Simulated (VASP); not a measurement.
# SnSe (Fm-3m) in VASP: notebook

The runs below take SnSe through relaxation of cell and atoms, with LDA.

Everything below comes from runs of VASP 6.6.1. Logs are shortened: lines on timing, memory, paths and dates and some standing lists are left out, and cuts for length are marked.

## 1. The cell of the first run

The structure is cubic, space group Fm-3m (No. 225). The conventional cell has a = 5.893 Å, b = 5.893 Å, c = 5.893 Å, α = 90.00°, β = 90.00°, γ = 90.00°. Sn (site symmetry m-3m) has 6 Se at 2.95 Å within 3.9 Å. Within 3.9 Å of Se (site symmetry m-3m) lie 6 Sn at 2.95 Å.

## 2. Relaxation of cell and atoms, LDA, target pressure 20 GPa, at which the enthalpy is minimised

INCAR reads:

```
SYSTEM = SnSe
PREC = Accurate
ENCUT = 500
EDIFF = 1E-7
ISMEAR = 0
SIGMA = 0.01
LREAL = .FALSE.
LASPH = .TRUE.
NELM = 120
ALGO = Normal
ISIF = 3
LWAVE = .FALSE.
LCHARG = .FALSE.
GGA = CA
IBRION = 2
NSW = 80
EDIFFG = -0.001
PSTRESS = 200.0
GGA_COMPAT = .FALSE.
NELMIN = 4
```

KPOINTS reads:

```
Automatic mesh
0
G
  8 8 8
  0 0 0
```

POSCAR reads:

```
SnSe
1.0
    0.0000000000      2.9462619130      2.9462619130
    2.9462619130      0.0000000000      2.9462619130
    2.9462619130      2.9462619130      0.0000000000
Sn Se
1 1
Direct
    0.0000000000      0.0000000000      0.0000000000
    0.5000000000      0.5000000000      0.5000000000
```

Potentials or basis: VASP PAW LDA potentials, release 64 (Sn_d, Se).

Command:

```console
cat potpaw_LDA.64/Sn_d/POTCAR potpaw_LDA.64/Se/POTCAR > POTCAR
mpirun -np 1 vasp_std > vasp.out
```

OUTCAR:

```text
SYSTEM = SnSe
   PREC = Accurate
   ENCUT = 500
   EDIFF = 1E-7
   ISMEAR = 0
   LREAL = .FALSE.
   LASPH = .TRUE.
   NELM = 120
   ISIF = 3
   GGA = CA
   IBRION = 2
   NSW = 80
   EDIFFG = -0.001
   PSTRESS = 200.0
   NELMIN = 4

 ion  position               nearest neighbor table
   1  0.000  0.000  0.000-   2 2.95   2 2.95   2 2.95   2 2.95   2 2.95   2 2.95
   2  0.500  0.500  0.500-   1 2.95   1 2.95   1 2.95   1 2.95   1 2.95   1 2.95

  LATTYP: Found a face centered cubic cell.
 ALAT       =     5.8925238260

  Lattice vectors:

 A1 = (   0.0000000000,   2.9462619130,   2.9462619130)
 A2 = (   2.9462619130,   0.0000000000,   2.9462619130)
 A3 = (   2.9462619130,   2.9462619130,   0.0000000000)

Analysis of symmetry for initial positions (statically):
=====================================================================
 Subroutine PRICEL returns:
 Original cell was already a primitive cell.

 Routine SETGRP: Setting up the symmetry group for a
 face centered cubic supercell.

 Subroutine GETGRP returns: Found 48 space group operations
 (whereof 48 operations were pure point group operations)
 out of a pool of 48 trial point group operations.

The static configuration has the point symmetry O_h .

Analysis of symmetry for dynamics (positions and initial velocities):
=====================================================================
 Subroutine PRICEL returns:
 Original cell was already a primitive cell.

 Routine SETGRP: Setting up the symmetry group for a
 face centered cubic supercell.

 Subroutine GETGRP returns: Found 48 space group operations
 (whereof 48 operations were pure point group operations)
 out of a pool of 48 trial point group operations.

The dynamic configuration has the point symmetry O_h .

 Subroutine INISYM returns: Found 48 space group operations
 (whereof 48 operations are pure point group operations),
 and found     1 'primitive' translations

----------------------------------------------------------------------------------------

                                     Primitive cell

  volume of cell :      51.1498

  direct lattice vectors                    reciprocal lattice vectors
     0.000000000  2.946261913  2.946261913    -0.169706569  0.169706569  0.169706569
     2.946261913  0.000000000  2.946261913     0.169706569 -0.169706569  0.169706569
     2.946261913  2.946261913  0.000000000     0.169706569  0.169706569 -0.169706569

  length of vectors
     4.166643556  4.166643556  4.166643556     0.293940400  0.293940400  0.293940400

  position of ions in fractional coordinates (direct lattice)
     0.000000000  0.000000000  0.000000000
     0.500000000  0.500000000  0.500000000

  ion indices of the primitive-cell ions
   primitive index   ion index
                 1           1
                 2           2

----------------------------------------------------------------------------------------

 KPOINTS: Automatic mesh

Automatic generation of k-mesh.
 Grid dimensions read from file:
 generate k-points for:    8    8    8

 Generating k-lattice:

  Cartesian coordinates                     Fractional coordinates (reciprocal lattice)
    -0.021213321  0.021213321  0.021213321     0.125000000  0.000000000  0.000000000
     0.021213321 -0.021213321  0.021213321     0.000000000  0.125000000  0.000000000
     0.021213321  0.021213321 -0.021213321     0.000000000  0.000000000  0.125000000

  Length of vectors
     0.036742550  0.036742550  0.036742550

  Shift w.r.t. Gamma in fractional coordinates (k-lattice)
     0.000000000  0.000000000  0.000000000

 Subroutine IBZKPT returns following result:
 ===========================================

 Found     29 irreducible k-points:

 Following reciprocal coordinates:
            Coordinates               Weight
  0.000000  0.000000  0.000000      1.000000
  0.125000  0.000000  0.000000      8.000000
  0.250000  0.000000  0.000000      8.000000
  0.375000  0.000000  0.000000      8.000000
  0.500000  0.000000  0.000000      4.000000
  0.125000  0.125000  0.000000      6.000000
[... 16 lines left out ...]
  0.500000  0.250000  0.125000     48.000000
 -0.375000  0.250000  0.125000     24.000000
 [... further k-points ...]
   k-points           NKPTS =     29   k-points in BZ     NKDIM =     29   number of bands    NBANDS=     14
   number of dos      NEDOS =    301   number of ions     NIONS =      2
   total plane-waves  NPLWV =  27000
   dimension x,y,z NGX =    30 NGY =   30 NGZ =   30
   dimension x,y,z NGXF=    60 NGYF=   60 NGZF=   60
   ions per type =               1   1
   NGX,Y,Z   is equivalent  to a cutoff of  11.97, 11.97, 11.97 a.u.
   NGXF,Y,Z  is equivalent  to a cutoff of  23.94, 23.94, 23.94 a.u.
 SYSTEM =  SnSe
   PREC   = accura    normal or accurate (medium, high low for compatibility)
   ISTART =      0    job   : 0-new  1-cont  2-samecut
   ICHARG =      2    charge: 1-file 2-atom 10-const
   ISPIN  =      1    spin polarized calculation?
   LNONCOLLINEAR =      F non collinear calculations
   LSORBIT =      F    spin-orbit coupling
   LASPH  =      T    aspherical Exc in radial PAW
   ENCUT  =  500.0 eV  36.75 Ry    6.06 a.u.   7.60  7.60  7.60*2*pi/ulx,y,z
   NELM   =    120;   NELMIN=  4; NELMDL= -5     # of ELM steps
   EDIFF  = 0.1E-06   stopping-criterion for ELM
   LREAL  =      F    real-space projection
   EDIFFG = -.1E-02   stopping-criterion for IOM
   NSW    =     80    number of steps for IOM
   IBRION =      2    ionic relax: 0-MD 1-quasi-New 2-CG
   NFREE  =      1    steps in history (QN), initial steepest desc. (CG)
   ISIF   =      3    stress and relaxation
   ISYM   =      2    0-nonsym 1-usesym 2-fastsym
   POTIM  = 0.5000    time-step for ionic-motion
   TEBEG  =    0.0;   TEEND  =   0.0 temperature during run
   PSTRESS=  200.0 pullay stress
   NELECT =      20.0000    total number of electrons
   NUPDOWN=      -1.0000    fix difference up-down
   EMIN   =  10.00;   EMAX   =-10.00  energy-range for DOS
   EFERMI =   0.00;   METHOD = LEGACY
   ISMEAR =     0;   SIGMA  =   0.01  broadening in eV -4-tet -1-fermi 0-gaus
   EFERMI_NEDOS =   21; number of points for ismear=-14 and -15
   IALGO  =     38    algorithm
   IMIX   =      4    mixing-type and parameters
     AMIX     =   0.40;   BMIX     =  1.00
     AMIX_MAG =   1.60;   BMIX_MAG =  1.00
  volume/ion in A,a.u.               =      25.57       172.59
  Fermi-wavevector in a.u.,A,eV,Ry     =   1.197118  2.262224 19.498380  1.433091
  Thomas-Fermi vector in A             =   2.333041
   LORBIT       =      0    0 simple, 1 ext, 2 COOP (PROOUT), +10 PAW based schemes
   GGA     = CA    functional components
   LHFCALC =     F    Hartree Fock is set to
   AEXX    =    0.0000 exact exchange contribution
   IVDW    =     0    specifies the selected vdW correction
   LEPSILON=     F    determine dielectric tensor
   LRPA    =     F    only Hartree local field effects (RPA)
 conjugate gradient relaxation of ions
 non-spin polarized calculation
 Gauss-broadening in eV      SIGMA  =   0.01
  energy-cutoff  :      500.00
  volume of cell :       51.15
 maximum number of plane-waves:      1316
   NGX = 15   NGY = 15   NGZ = 15

--------------------------------------- Ionic step        1  -------------------------------------------

 number of electron      20.0000013 magnetization

 Free energy of the ion-electron system (eV)
  ---------------------------------------------------
  ext. energy  EPLUGINS =         0.00000000
  ---------------------------------------------------
  free energy    TOTEN  =        -9.50973467 eV

  energy without entropy =       -9.50973467  energy(sigma->0) =       -9.50973467

------------------------ aborting loop because EDIFF is reached ----------------------------------------

  FORCE on cell =-STRESS in cart. coord.  units (eV):
  Direction    XX          YY          ZZ          XY          YZ          ZX
  --------------------------------------------------------------------------------------
  -------------------------------------------------------------------------------------
  Total        0.0344349      0.0344349      0.0344349      0.0000000      0.0000000      0.0000000
  in kB        1.0786130      1.0786130      1.0786130      0.0000000      0.0000000      0.0000000
  external PRESSURE =    -198.9213870 kB  Pullay stress =     200.0000000 kB
[... 23 lines left out ...]
  enthalpy is  TOTEN    =        -3.1246970075 eV   P V=        6.3850376675

--------------------------------------- Ionic step        2  -------------------------------------------

 number of electron      19.9999998 magnetization

 E-fermi :  14.4507     XC(G=0): -12.6150

 val. band max:       14.3945890287   @ k =  -0.2500   0.1250   0.0000
 cond. band min:      14.4507060527   @ k =   0.5000   0.5000   0.0000
 fundamental gap:      0.0561170240
 Fermi energy:        14.4507036583

 k-point     1 :       0.0000    0.0000    0.0000
  band No.  band energies     occupation
      1      -8.5861      2.00000
      2      -8.5861      2.00000
      3      -8.5359      2.00000
      4      -8.5359      2.00000
      5      -8.5359      2.00000
      6      -5.5274      2.00000
      7       9.7021      2.00000
      8       9.7021      2.00000
      9       9.7021      2.00000
     10      11.7208      2.00000
     11      18.8429      0.00000
     12      18.8429      0.00000
     13      18.8430      0.00000
     14      20.3243      0.00000
[... 578 lines left out ...]
  enthalpy is  TOTEN    =        -3.8191088345 eV   P V=        5.1927486005

--------------------------------------- Ionic step        7  -------------------------------------------

 number of electron      19.9999993 magnetization

 Free energy of the ion-electron system (eV)
  ---------------------------------------------------
  ext. energy  EPLUGINS =         0.00000000
  ---------------------------------------------------
  free energy    TOTEN  =        -9.00857226 eV

  energy without entropy =       -9.00857226  energy(sigma->0) =       -9.00857226

 E-fermi :   9.4449     XC(G=0): -11.1395

 val. band max:        9.3703112857   @ k =  -0.2500   0.1250   0.0000
 cond. band min:       9.7935320426   @ k =  -0.2500   0.1250   0.0000
 fundamental gap:      0.4232207569
 Fermi energy:         9.4449065767

 k-point     1 :       0.0000    0.0000    0.0000
  band No.  band energies     occupation
      1     -12.7430      2.00000
      2     -12.7430      2.00000
      3     -12.7235      2.00000
      4     -12.7235      2.00000
      5     -12.7235      2.00000
      6      -7.1505      2.00000
      7       4.8517      2.00000
      8       5.8990      2.00000
      9       5.8990      2.00000
     10       5.8990      2.00000
     11      14.1951      0.00000
     12      14.1951      0.00000
     13      14.1951      0.00000
     14      14.4254      0.00000
[... 420 lines left out ...]
  FREE ENERGIE OF THE ION-ELECTRON SYSTEM (eV)
  ---------------------------------------------------
  free  energy   TOTEN  =        -9.0085722554 eV

  energy  without entropy=       -9.0085722554  energy(sigma->0) =       -9.00857226

  enthalpy is  TOTEN    =        -3.8191162058 eV   P V=        5.1894560496

 reached required accuracy - stopping structural energy minimisation
```

Wall time 1.8 min (1 thread of Intel Xeon 8481C, shared host); peak memory 0.17 GiB.

Results:

- Free energy: -9.0086 eV
- Relaxed volume: 20.79 Å³/atom
- Relaxed cell: a = 3.888 Å, b = 3.888 Å, c = 3.888 Å, α = 60.00°, β = 60.00°, γ = 60.00°
- Space group after relaxing (to 0.1 Å): Fm-3m (No. 225)
- Energy change on relaxing (the run minimises the enthalpy): +250.6 meV/atom
- Ionic steps: 7
- Pressure after relaxing: 20.0 GPa
- Band gap on the k mesh: 0.42 eV

Step by step:
```tsv
step	energy change (eV)	largest force (eV/Å)	pressure (GPa)	volume (Å³)
1	0.0000	0.0000	0.11	51.15
2	3.5836	0.0000	88.14	31.06
3	0.4262	0.0000	17.95	42.21
4	0.4825	0.0000	19.50	41.72
5	0.5042	0.0000	20.07	41.55
6	0.4979	0.0000	19.91	41.60
7	0.5012	0.0000	20.00	41.57
```

Final structure:
```xyz
2
Lattice="0.0000 2.7495 2.7495 2.7495 0.0000 2.7495 2.7495 2.7495 0.0000" Properties=species:S:1:pos:R:3 pbc="T T T"
Sn    0.0000    0.0000    0.0000
Se    2.7495    2.7495    2.7495
```

Caveat: the cell is relaxed towards a set pressure, so the run minimises the enthalpy, not the energy; the volume moved by over 15 % at a fixed basis, so the end points are rough; semilocal functionals underestimate gaps, and a narrow one can read as zero; spin-orbit coupling is left out, which moves the levels of the heavy elements. LDA usually gives volumes a few per cent too small.

## 3. Relaxation of cell and atoms, LDA, target pressure 15 GPa, at which the enthalpy is minimised

This run uses another cell than the first one, of 23.02 Å³/atom.

INCAR, as its differences from that of step 2:

```diff
@@ -13,3 +13,2 @@
 LCHARG = .FALSE.
-GGA = CA
 IBRION = 2
@@ -17,3 +16,3 @@
 EDIFFG = -0.001
-PSTRESS = 200.0
+PSTRESS = 150.0
 GGA_COMPAT = .FALSE.
```

KPOINTS reads:

```
regular mesh
0
G
  8 8 8
  0 0 0
```

POSCAR reads:

```
SnSe
1.0
    0.0000000000      2.8448017095      2.8448017095
    2.8448017095      0.0000000000      2.8448017095
    2.8448017095      2.8448017095      0.0000000000
Sn Se
1 1
Direct
    0.0000000000      0.0000000000      0.0000000000
    0.5000000000      0.5000000000      0.5000000000
```

Potentials or basis: VASP PAW LDA potentials, release 64 (Sn_d, Se).

Command:

```console
cat potpaw_LDA.64/Sn_d/POTCAR potpaw_LDA.64/Se/POTCAR > POTCAR
mpirun -np 1 vasp_std > vasp.out
```

It took 49 s on 1 thread of Intel Xeon Platinum 8375C at 2.90GHz (Ice Lake), shared host; peak memory 0.16 GiB.

The run converged. Its results:

```yaml
Free_energy: -9.1856 eV
Relaxed_volume: 21.60 Å³/atom
Relaxed_cell: a = 3.939 Å, b = 3.939 Å, c = 3.939 Å, α = 60.00°, β = 60.00°, γ = 60.00°
Space_group_after_relaxing_to_0.1_Å: Fm-3m (No. 225)
Energy_change_on_relaxing_the_run_minimises_the_enthalpy: +101.0 meV/atom
Ionic_steps: 4
Pressure_after_relaxing: 15.0 GPa
Band_gap_on_the_k_mesh: 0.50 eV (least direct gap 0.54 eV)
```

The path:
| step | energy change (eV) | largest force (eV/Å) | pressure (GPa) | volume (Å³) |
| --- | --- | --- | --- | --- |
| 1 | 0.0000 | 0.0000 | 8.17 | 46.05 |
| 2 | 0.6340 | 0.0000 | 26.33 | 39.81 |
| 3 | 0.1966 | 0.0000 | 14.82 | 43.27 |
| 4 | 0.2021 | 0.0000 | 15.00 | 43.21 |

Final structure:
```yaml
crystal:
  lattice:
    - [0.00000, 2.78515, 2.78515]
    - [2.78515, 0.00000, 2.78515]
    - [2.78515, 2.78515, 0.00000]
  atoms:
    - { symbol: Sn, position: [0.00000, 0.00000, 0.00000] }
    - { symbol: Se, position: [0.50000, 0.50000, 0.50000] }
```

Levels at points of the mesh, in eV from the valence-band top:
| k point | band 8 | band 9 | band 10 | band 11 | band 12 | band 13 |
| --- | --- | --- | --- | --- | --- | --- |
| (0.00, 0.00, 0.00) | -3.22 | -3.22 | -3.22 | 4.79 | 4.79 | 4.79 |
| (0.50, 0.00, 0.00) | -2.87 | -2.87 | -0.62 | 0.63 | 0.63 | 1.22 |
| (0.50, 0.50, 0.00) | -6.55 | -5.17 | -5.17 | 1.80 | 6.33 | 6.33 |

Caveat: the cell is relaxed towards a set pressure, so the run minimises the enthalpy, not the energy; semilocal functionals underestimate gaps, and a narrow one can read as zero; spin-orbit coupling is left out, which moves the levels of the heavy elements.
